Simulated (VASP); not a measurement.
Write the native input for VASP 6.6.1 that does the following.

| Quantity | Value |
| --- | --- |
| Task | single point |
| Functional | PBEsol |
| Potentials or basis | VASP PAW PBE potentials, release 64 (Ti_sv, C) |
| Cutoff | 600 eV |
| k mesh | 14 × 14 × 14 |
| Occupations | gaussian, width 0.15 eV |
| Spin | no spin polarisation |
| Dipole correction | no |
| Further INCAR settings | ALGO = Normal; EDIFF = 1e-06; NBANDS = 15 |

The structure of TiC lies in POSCAR:

```
TiC
1.0
    0.0000000000      2.1593000000      2.1161140000
    2.1593000000      0.0000000000      2.1161140000
    2.1593000000      2.1593000000      0.0000000000
Ti C
1 1
Direct
    0.0000000000      0.0000000000      0.0000000000
    0.5000000000      0.5000000000      0.5000000000
```

One way to write it, as run:

INCAR

```
SYSTEM = TiC
PREC     = Accurate       ! precision mode
ENCUT    = 600            ! plane-wave cutoff, eV
EDIFF    = 1E-6           ! SCF threshold, eV
ISMEAR   = 0              ! smearing method
SIGMA    = 0.15           ! smearing width, eV
LREAL    = .False.        ! projectors in reciprocal space
LASPH    = .True.         ! aspherical terms in the spheres
NELM     = 120            ! most SCF steps
ALGO     = Normal         ! electronic algorithm
ISIF     = 2              ! what is computed and relaxed
LWAVE    = .False.        ! write WAVECAR
LCHARG   = .False.        ! write CHGCAR
GGA      = PS             ! functional
NBANDS   = 15             ! bands
GGA_COMPAT= .False.
```

KPOINTS

```
regular mesh
0
Gamma
  14 14 14
  0 0 0
```

Potentials or basis: VASP PAW PBE potentials, release 64 (Ti_sv, C).

Command:

```bash
$ cat potpaw_PBE.64/Ti_sv/POTCAR potpaw_PBE.64/C/POTCAR > POTCAR
$ mpirun -np 1 vasp_std > vasp.out
```

Results of the run:

| Item | Value |
| --- | --- |
| Pressure | 1.1 GPa |
| Band gap on the k mesh | zero (bands 8 and 9 overlap by 1.33 eV) |

Caveat: the stress differs along the axes, from -2 to 7 GPa; the PAW data sets were made with another functional, which shifts forces and pressure a little.

It took 33 s on 1 thread of Intel Xeon 8481C, on a shared host, peak memory 0.21 GiB.
